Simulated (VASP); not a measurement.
Input of a VASP 6.6.1 run:

The input INCAR:

```
SYSTEM = BP
PREC = Accurate
ENCUT = 520
EDIFF = 1E-6
ISMEAR = -1
SIGMA = 0.02
LREAL = .False.
LASPH = .True.
NELM = 60
ALGO = Normal
ISIF = 2
LWAVE = .False.
LCHARG = .True.
GGA = PE
LELF = .True.
LVHAR = .True.
NBANDS = 11
```

The input KPOINTS:

```
regular mesh
0
Gamma
  10 10 10
  0 0 0
```

Contents of POSCAR:

```
BP
1.0
   -0.0226831568      2.2683156780      2.2683156780
    2.2683156780     -0.0226831568      2.2683156780
    2.2456325213      2.2456325213      0.0000000000
B P
1 1
Direct
   -0.0007706352     -0.0007706352      0.0007706352
    0.2507706352      0.2507706352      0.2492293648
```

Potentials or basis: VASP PAW PBE potentials, release 64 (B, P).

Run with:

```bash
$ cat potpaw_PBE.64/B/POTCAR potpaw_PBE.64/P/POTCAR > POTCAR
$ mpirun -np 1 vasp_std > vasp.out
```

(1) Predict the pressure.

(2) Predict the band gap on the k mesh.

Answers

(1) 1.1 GPa.

(2) 1.12 eV (least direct gap 3.15 eV).

Caveat: the cell differs from its parent crystal (shear xy strain -2.0%).

The PBE single point behind this (2 atoms in its input) took 18 s on one MPI rank of Intel Xeon Platinum 8488C (Sapphire Rapids). The host was shared with other jobs.
